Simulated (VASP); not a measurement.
Here is a VASP 6.6.1 calculation.

INCAR

```
SYSTEM = CdS
ALGO = Normal ; EDIFF = 1E-6
ENCUT = 630 ; GGA = PE
GGA_COMPAT = .FALSE. ; ISIF = 2
ISMEAR = 0 ; LASPH = .TRUE.
LCHARG = .FALSE. ; LREAL = .FALSE.
LWAVE = .FALSE. ; NBANDS = 34
NELM = 120 ; PREC = Accurate
SIGMA = 0.02
```

KPOINTS

```
k-points
0
G
  6 6 4
  0 0 0
```

File POSCAR:

```
CdS
1.0
    4.3324374183      0.0000000000      0.0000000000
   -2.1662187091      3.7520008645      0.0000000000
    0.0000000000      0.0000000000      7.0483164283
Cd S
2 2
Direct
    0.3333333333      0.6666666667     -0.0008015557
    0.6666666667      0.3333333333      0.4991984443
    0.3333333333      0.6666666667      0.3758015557
    0.6666666667      0.3333333333      0.8758015557
```

Potentials or basis: VASP PAW PBE potentials, release 64 (Cd_sv_GW, S).

Run with:

```bash
$ cat potpaw_PBE.64/Cd_sv_GW/POTCAR potpaw_PBE.64/S/POTCAR > POTCAR
$ mpirun -np 1 vasp_std > vasp.out
```

What does it give for the largest force?

0.004 eV/Å.

Estimate the band gap on the k mesh.

0.88 eV.

What does it give for the pressure?

-4.2 GPa.

Forces on the atoms (eV/Å):
```
Cd   0.000  0.000 -0.004
Cd   0.000  0.000 -0.004
S    0.000  0.000  0.004
S    0.000  0.000  0.004
```

Caveat: the cell stands under tension.

Cost: the PBE single point behind this (4 atoms in its input) took 60 s of wall time on one MPI rank of Intel Xeon 6975P-C (Granite Rapids). The host was shared with other jobs.
